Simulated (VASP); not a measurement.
# Mg9Zn7Si16P32 (P1) in VASP: notebook, part 2 of 2

VASP 6.6.1.

### Step 3. Single point, PBEsol

Input file INCAR:

```
ALGO = Normal ; EDIFF = 1E-6
ENCUT = 500 ; GGA = PS
GGA_COMPAT = F ; ISIF = 2
ISMEAR = -1 ; ISYM = -1
LASPH = T ; LCHARG = T
LELF = T ; LREAL = Auto
LVHAR = T ; LWAVE = F
NBANDS = 201 ; NELM = 120
PREC = Accurate ; SIGMA = 0.05
```

Input file KPOINTS:

```
explicit points
1
Reciprocal
  0.25000000   0.25000000   0.25000000 1
```

Input file POSCAR:

```
Mg9Zn7Si16P32
1.0
   11.0692159947     -0.0000616590     -0.0000141686
   -0.0000616562     11.0697171508     -0.0000141686
   -0.0000129269     -0.0000129275     10.3660516139
Mg Zn Si P
9 7 16 32
Direct
    0.0000450000      0.9998820000      0.0000060000
    0.0004830000      0.4980380000      0.0013250000
    0.5007070000      0.0026370000      0.9993620000
    0.9988700000      0.2489800000      0.2513410000
    0.5024810000      0.7493420000      0.2505590000
    0.7511170000      0.9996390000      0.7474480000
    0.7485100000      0.4992190000      0.7496690000
    0.2489140000      0.2485900000      0.4990960000
    0.7496570000      0.2507530000      0.4988560000
    0.4977670000      0.4998260000      0.0002180000
    0.9998300000      0.7500140000      0.2508630000
    0.5004910000      0.2516660000      0.2520380000
    0.2511250000      0.9988220000      0.7506230000
    0.2507550000      0.5013910000      0.7498620000
    0.2491500000      0.7520910000      0.5007100000
    0.7513980000      0.7494250000      0.5020020000
    0.0037310000      0.9913140000      0.5004170000
    0.0040080000      0.5081100000      0.4986020000
    0.4984170000      0.9978060000      0.5011980000
    0.4967450000      0.5053840000      0.5000040000
    0.2520670000      0.9976970000      0.2477870000
    0.2523350000      0.5043190000      0.2496150000
    0.7507310000      0.9972740000      0.2541190000
    0.7471210000      0.5040920000      0.2509040000
    0.2559610000      0.2532430000      0.9999200000
    0.2514750000      0.7474070000      0.9979350000
    0.7447590000      0.2533370000      0.0032580000
    0.7504220000      0.7476410000      0.9977440000
    0.0060720000      0.2508420000      0.7498090000
    0.0072280000      0.7496800000      0.7483580000
    0.4938940000      0.2533080000      0.7497560000
    0.4952630000      0.7486390000      0.7484210000
    0.1470600000      0.1279990000      0.1253830000
    0.1392050000      0.6298680000      0.1284740000
    0.6400420000      0.1283480000      0.1341890000
    0.6381520000      0.6197690000      0.1167860000
    0.1110870000      0.1149770000      0.6301070000
    0.1208040000      0.6260690000      0.6250990000
    0.6018900000      0.1267750000      0.6259760000
    0.6096080000      0.6315370000      0.6193510000
    0.3685160000      0.3772960000      0.1272330000
    0.3583340000      0.8731070000      0.1220900000
    0.8533930000      0.3759810000      0.1286270000
    0.8583560000      0.8687660000      0.1289900000
    0.3804410000      0.1079350000      0.3687220000
    0.3690720000      0.6153070000      0.3801730000
    0.8783230000      0.1015310000      0.3785930000
    0.8732850000      0.6188630000      0.3755030000
    0.1245030000      0.3976930000      0.3721210000
    0.1275680000      0.8818140000      0.3724540000
    0.6181120000      0.3937640000      0.3726880000
    0.6305570000      0.8876180000      0.3844240000
    0.1331280000      0.3622840000      0.8710550000
    0.1325340000      0.8610440000      0.8705780000
    0.6154340000      0.3606950000      0.8799840000
    0.6230560000      0.8547180000      0.8735980000
    0.3871650000      0.3831790000      0.6280140000
    0.3807460000      0.8751380000      0.6252100000
    0.9003300000      0.3772120000      0.6228500000
    0.8920690000      0.8659320000      0.6214610000
    0.3694960000      0.1390650000      0.8690990000
    0.3746690000      0.6306870000      0.8747780000
    0.8738890000      0.1500420000      0.8762160000
    0.8794850000      0.6442830000      0.8732770000
```

Potentials or basis: VASP PAW PBE potentials, release 64 (Mg, Zn, Si, P).

Run with:

```sh
$ cat potpaw_PBE.64/Mg/POTCAR potpaw_PBE.64/Zn/POTCAR potpaw_PBE.64/Si/POTCAR potpaw_PBE.64/P/POTCAR > POTCAR
$ mpirun -np 1 vasp_std > vasp.out
```

OUTCAR:

```text
EDIFF = 1E-6
   ENCUT = 500
   GGA = PS
   ISIF = 2
   ISMEAR = -1
   ISYM = -1
   LASPH = T
   LREAL = Auto
   NELM = 120
   PREC = Accurate

 ion  position               nearest neighbor table
   1  0.000  1.000  0.000-  54 2.51  33 2.52  44 2.52  63 2.52
   2  0.000  0.498  0.001-  64 2.49  43 2.49  34 2.49  53 2.50
   3  0.501  0.003  0.999-  42 2.48  61 2.49  56 2.49  35 2.50
   4  0.999  0.249  0.251-  47 2.49  43 2.49  33 2.49  49 2.49
   5  0.502  0.749  0.251-  46 2.49  42 2.49  36 2.50  52 2.51
   6  0.751  1.000  0.747-  56 2.51  39 2.51  60 2.52  63 2.53
[... 56 lines left out ...]
  63  0.874  0.150  0.876-  27 2.25  29 2.26   1 2.52   6 2.53
  64  0.879  0.644  0.873-  28 2.24  30 2.24   2 2.49   7 2.51

IMPORTANT INFORMATION: All symmetrisations will be switched off!
NOSYMM: (Re-)initialisation of all symmetry stuff for point group C_1.

----------------------------------------------------------------------------------------

                                     Primitive cell

  volume of cell :    1270.1843
[... 224 lines left out ...]
 Fermi energy:         4.9509432979

 k-point     1 :       0.2500    0.2500    0.2500
  band No.  band energies     occupation
      1      -8.2874      2.00000
      2      -7.9643      2.00000
      3      -7.9158      2.00000
      4      -7.7974      2.00000
      5      -7.6508      2.00000
      6      -7.6198      2.00000
[... 167 lines left out ...]
    174       6.7210      0.00000
    175       6.7534      0.00000
 [bands above 175 left out]

------------------------ aborting loop because EDIFF is reached ----------------------------------------

  FORCE on cell =-STRESS in cart. coord.  units (eV):
  Direction    XX          YY          ZZ          XY          YZ          ZX
  --------------------------------------------------------------------------------------
  -------------------------------------------------------------------------------------
  Total        0.5486107      0.5410897      0.5902394     -4.0171417     -4.3044099     -4.7358431
  in kB        0.6920032      0.6825164      0.7445125     -5.0671176     -5.4294702     -5.9736688
  external PRESSURE =       0.7063441 kB  Pullay stress =       0.0000000 kB

 VOLUME and BASIS-vectors are now :
 -----------------------------------------------------------------------------
  energy-cutoff  :      500.00
  volume of cell :     1270.18
      direct lattice vectors                 reciprocal lattice vectors
    11.069215995 -0.000061659 -0.000014169     0.090340635  0.000000503  0.000000113
    -0.000061656 11.069717151 -0.000014169     0.000000503  0.090336545  0.000000113
    -0.000012927 -0.000012927 10.366051614     0.000000123  0.000000123  0.096468746

 POSITION                                       TOTAL-FORCE (eV/Angst)
 -----------------------------------------------------------------------------------
      0.00044     11.06841      0.00005        -0.000438     -0.000412     -0.000218
      0.00532      5.51314      0.01373         0.000286      0.000451      0.000266
      5.54242      0.02915     10.35943         0.002521     -0.001408      0.001876
     11.05669      2.75607      2.60540         0.001580      0.000127     -0.001613
      5.56202      8.29497      2.59729        -0.000318      0.001720      0.000311
      8.31421     11.06567      7.74806         0.001931      0.001182      0.001531
[... 56 lines left out ...]
      9.67325      1.66086      9.08289         0.000382     -0.006652      0.001084
      9.73516      7.13197      9.05241        -0.000179     -0.002345     -0.002201
 -----------------------------------------------------------------------------------
    total drift:                               -0.010798      0.015498      0.001136

  FREE ENERGIE OF THE ION-ELECTRON SYSTEM (eV)
  ---------------------------------------------------
  free  energy   TOTEN  =      -325.9281164873 eV

  energy  without entropy=     -325.9281164426  energy(sigma->0) =     -325.92811646
```

stdout:

```text
POSCAR found type information on POSCAR MgZnSiP
 POSCAR found :  4 types and      64 ions
 scaLAPACK will be used
 -----------------------------------------------------------------------------
|                                                                             |
|                                                                             |
|     You enforced a specific xc type in the INCAR file but a different       |
[... 26 lines left out ...]
 -----------------------------------------------------------------------------

 LDA part: xc-table for (Slater+PW92), standard interpolation
 POSCAR, INCAR and KPOINTS ok, starting setup
 FFT: planning ... GRIDC
 FFT: planning ... GRID_SOFT
 FFT: planning ... GRID
 WAVECAR not read
 entering main loop
```

It took 16 min on 1 thread of AMD EPYC 7R43 (Zen 3), shared host; peak memory 1.1 GiB.

Results:

| Item | Value |
| --- | --- |
| Free energy | -325.9281 eV |
| Pressure | 0.1 GPa |
| Largest force | 0.020 eV/Å |
| Band gap on the k mesh | 1.84 eV |

Forces on the atoms (eV/Å):
```
Mg   0.000  0.000  0.000
Mg   0.000  0.000  0.000
Mg   0.003 -0.001  0.002
Mg   0.002  0.000 -0.002
Mg   0.000  0.002  0.000
Mg   0.002  0.001  0.002
Mg   0.001  0.000  0.000
Mg   0.000  0.003  0.000
Mg   0.000 -0.001  0.001
Zn   0.000  0.001  0.000
Zn   0.004  0.000  0.001
Zn  -0.003  0.000  0.003
Zn   0.003  0.000  0.001
Zn  -0.002 -0.001  0.000
Zn  -0.002 -0.001  0.000
Zn  -0.002 -0.001  0.002
Si  -0.003  0.000  0.001
Si   0.000 -0.002 -0.005
Si   0.001  0.002  0.003
Si  -0.003 -0.001  0.001
Si  -0.002  0.000 -0.001
Si  -0.002 -0.005 -0.004
Si  -0.004  0.001 -0.003
Si   0.001 -0.004  0.002
Si  -0.003  0.004  0.002
Si  -0.001  0.002  0.000
Si  -0.002  0.000  0.001
Si   0.000  0.003 -0.002
Si   0.003  0.000  0.001
Si   0.005 -0.002  0.003
Si   0.002  0.002  0.002
Si   0.006  0.001  0.000
P   -0.003  0.001  0.002
P    0.008 -0.009 -0.005
P    0.012 -0.006 -0.007
P    0.006  0.006  0.010
P   -0.008  0.005 -0.007
P   -0.015  0.007  0.002
P    0.001 -0.004  0.003
P   -0.004 -0.009  0.011
P   -0.015  0.004  0.000
P    0.004 -0.003 -0.001
P    0.001  0.000  0.003
P   -0.008  0.007 -0.016
P   -0.010 -0.007  0.006
P    0.010 -0.011 -0.006
P   -0.004  0.002  0.005
P   -0.006 -0.017 -0.004
P    0.001 -0.004  0.000
P    0.004  0.017 -0.001
P    0.010  0.005  0.008
P   -0.007  0.008 -0.017
P   -0.004 -0.005  0.003
P   -0.008 -0.006  0.008
P    0.006 -0.006 -0.007
P   -0.005  0.002  0.000
P    0.007 -0.005 -0.006
P    0.016  0.003 -0.002
P   -0.004 -0.002 -0.006
P    0.005  0.010  0.008
P    0.009  0.005  0.006
P   -0.005  0.018  0.001
P    0.000 -0.007  0.001
P    0.000 -0.002 -0.002
```

Levels at points of the mesh, in eV from the valence-band top:
```csv
k point,band 161,band 162,band 163,band 164,band 165,band 166
"(0.25, 0.25, 0.25)",-0.16,-0.15,0.00,1.84,1.96,2.01
```

Caveat: the PAW data sets were made with another functional, which shifts forces and pressure a little; a shifted mesh leaves out Γ, where band edges can lie. A k mesh can miss the band edges.
